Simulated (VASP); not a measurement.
Set up this calculation in VASP 6.6.1, as the native input.

| Quantity | Value |
| --- | --- |
| Task | relaxation of cell and atoms |
| Functional | LDA |
| Potentials or basis | VASP PAW LDA potentials, release 64 (Hg, Te) |
| Cutoff | 500 eV |
| k mesh | 10 × 10 × 10 |
| Occupations | fermi-dirac, width 0.1 eV |
| Spin | no spin polarisation |
| Dipole correction | no |
| Further INCAR settings | ALGO = Normal; EDIFF = 1e-07; IBRION = 2; EDIFFG = -0.002; NSW = 100; ISIF = 3 |

The structure of HgTe lies in POSCAR:

```
HgTe
1.0
    3.2145000000      3.2145000000      0.0000000000
   -3.2145000000      3.2145000000      0.0000000000
    0.0000000000      3.2145000000      3.2145000000
Hg Te
1 1
Direct
    0.0000000000      0.0000000000      0.0000000000
    0.7500000000      0.2500000000      0.5000000000
```

These files were run (other wordings do the same):

INCAR

```
ALGO = Normal
EDIFF = 1E-7
EDIFFG = -0.002
ENCUT = 500
GGA = CA
GGA_COMPAT = F
IBRION = 2
ISIF = 3
ISMEAR = -1
LASPH = T
LCHARG = F
LREAL = F
LWAVE = F
NELM = 120
NELMIN = 4
NSW = 100
PREC = Accurate
SIGMA = 0.1
```

KPOINTS

```
k-points
0
Gamma
  10 10 10
```

Potentials or basis: VASP PAW LDA potentials, release 64 (Hg, Te).

Command:

```sh
$ cat potpaw_LDA.64/Hg/POTCAR potpaw_LDA.64/Te/POTCAR > POTCAR
$ mpirun -np 1 vasp_std > vasp.out
```

Results of the run:

The relaxed volume is 33.50 Å³/atom and the relaxed cell is a = 4.559 Å, b = 4.559 Å, c = 4.559 Å, α = 60.00°, β = 60.00°, γ = 90.00°. The space group after relaxing (to 0.1 Å) is F-43m (No. 216) and the energy gained by relaxing is 0.4 meV/atom. The ionic steps are 3. The pressure after relaxing is 0.0 GPa and the band gap on the k mesh is zero (filled and empty bands touch).

Caveat: semilocal functionals underestimate gaps, and a narrow one can read as zero; spin-orbit coupling is left out, which moves the levels of the heavy elements.

Run time: 2.6 min on 1 thread of Intel(R) Xeon(R) Processor (Emerald Rapids), with other jobs on the host, peak memory 0.2 GiB.
